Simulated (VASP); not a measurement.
Set up this calculation in VASP 6.6.1, as the native input.

```
Task                   : single point
Functional             : LDA
Potentials or basis    : VASP PAW LDA potentials, release 64 (Co)
Cutoff                 : 520 eV
k mesh                 : 18 × 18 × 18
Occupations            : fermi-dirac, width 0.1 eV
Spin                   : no spin polarisation
Dipole correction      : no
Further INCAR settings : ALGO = Normal; EDIFF = 1e-06; NBANDS = 10
```

The structure of Co lies in POSCAR:

```
Co
1.0
    0.0000000000      1.7525806175      1.7525806175
    1.7525806175      0.0000000000      1.7525806175
    1.7525806175      1.7525806175      0.0000000000
Co
1
Direct
    0.0000000000      0.0000000000      0.0000000000
```

This cell differs from its parent crystal: volume scaled by 1.12.

One way to write it, as run:

INCAR

```
PREC = Accurate
ENCUT = 520
EDIFF = 1E-6
ISMEAR = -1
SIGMA = 0.1
LREAL = F
LASPH = T
NELM = 100
ALGO = Normal
ISIF = 2
LWAVE = F
LCHARG = F
GGA = CA
NBANDS = 10
```

KPOINTS

```
regular mesh
0
Gamma
  18 18 18
```

Potentials or basis: VASP PAW LDA potentials, release 64 (Co).

Launch:

```console
$ cat potpaw_LDA.64/Co/POTCAR > POTCAR
$ mpirun -np 1 vasp_std > vasp.out
```

It gave:

```json
{"Pressure": "-27.2 GPa"}
```

Caveat: the run has no spin polarisation.

It took 11 s on 1 thread of Intel(R) Xeon(R) Platinum 8375C CPU @ 2.90GHz (Ice Lake), on a shared host, peak memory 0.13 GiB.
